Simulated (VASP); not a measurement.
Crystal: Sb.

```xyz
1
Lattice="3.2100 0.0000 0.0000 0.0000 3.2100 0.0000 0.0000 0.0000 3.2100" Properties=species:S:1:pos:R:3 pbc="T T T"
Sb    0.0000    0.0000    0.0000
```

This isn't the form of Sb at room conditions, which is rhombohedral.

- Program: VASP 6.6.1
- Task: relaxation of cell and atoms
- Functional: r2SCAN
- Potentials or basis: VASP PAW PBE potentials, release 64 (Sb)
- Cutoff: 550 eV
- k mesh: 6 × 6 × 6
- Occupations: fermi-dirac, width 0.1 eV
- Spin: no spin polarisation

At the start: pressure -4.5 GPa; volume 33.08 Å³/atom.

Q: Where does the relaxation end?

A: Over 3 steps the energy falls by 52.6 meV/atom and the volume is 29.67 Å³/atom (-10.3 %); space group Pm-3m (No. 221, to 0.1 Å) before and after.

Step by step:
```tsv
step	energy change (eV)	largest force (eV/Å)	pressure (GPa)	volume (Å³)
1	0.0000	0.0000	-4.51	33.08
2	-0.0482	0.0000	1.66	28.82
3	-0.0526	0.0000	0.01	29.67
```

Final structure:
```xyz
1
Lattice="3.0960 0.0000 0.0000 0.0000 3.0960 0.0000 0.0000 0.0000 3.0960" Properties=species:S:1:pos:R:3 pbc="T T T"
Sb    0.0000    0.0000    0.0000
```

Caveat: the PAW data sets were made with another functional, which shifts forces and pressure a little; an odd number of electrons without spin polarisation forces a metal; a magnetic or distorted state may lie lower.

Run time: the r2SCAN cell relaxation behind this took 96 s (wall time) on one MPI rank of Intel Xeon 8481C. The command was `mpirun -np 1 vasp_std > vasp.out`. The host was shared with other jobs.
